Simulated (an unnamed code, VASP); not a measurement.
# AlO2 in VASP and in the unnamed code

```xyz
3
Lattice="2.4845 0.0000 0.0000 0.0000 2.4845 0.0000 0.0000 0.0000 5.1261" Properties=species:S:1:pos:R:3 pbc="T T T"
Al    0.0000    0.0000    0.0000
O     1.2422    1.2422    1.5122
O     1.2422    1.2422    3.6139
```

Change from the starting cell: species swapped into the Ga2Cu type (P4/mmm, No. 123).

Alike in both runs: task single point; functional PBE; k mesh 8 × 8 × 4; occupations gaussian, width 0.1 eV; collinear spin.

|  | VASP | unnamed code |
| --- | --- | --- |
| version | VASP 6.6.1 | unnamed code |
| potentials or method | VASP PAW PBE potentials, release 64 (Al, O) | scalar-relativistic, plane waves, PAW |
| plane-wave cutoff (eV) | 520 | 420 |
| valence electrons in the cell | 15 | 15 |

The unnamed code gave:

```
gap on the k mesh at the Fermi level (eV)                     : none
pressure (GPa)                                                : -11.2
traceless stress, the component that is largest in VASP (GPa) : -48.32
rms of the force components (eV/Å)                            : 2.481
net moment per atom (μB)                                      : 0.25
size of the moment on the site where the two differ most (μB) : 0.39
```

Problem. Which values does VASP return?

Solution. gap on the k mesh at the Fermi level (eV): none; pressure (GPa): -11.3; traceless stress, the component that is largest in VASP (GPa): -48.45; rms of the force components (eV/Å): 2.461; net moment per atom (μB): 0.25; size of the moment on the site where the two differ most (μB): 0.36.

Site moments also hang on the region over which each program counts them. Atom by atom the forces differ by 0.020 eV/Å (rms over components). A gap of «none» marks a metal or a gap that the smearing closes. With one functional, cell and mesh, what is left measures potentials, basis and numerics.

Run times:

|  | VASP | unnamed code |
| --- | --- | --- |
| wall time | not given | 5 s |
| run on | 1 core | 1 thread |
| processor | Intel Xeon 6975P-C (Granite Rapids) | Arm Neoverse V1 |
| launch command | `mpirun -np 1 vasp_std > vasp.out` | `dft run input.yaml --threads 1 --pin off --max-ram 2048MiB --backend cpu --events-out ev --progress --plain --runs-dir out` |

Each time is that of a single run on a host shared with other jobs, which can slow it. A time includes anything else that the run computed. The unnamed code was a development build. These times show the scale of the cost.
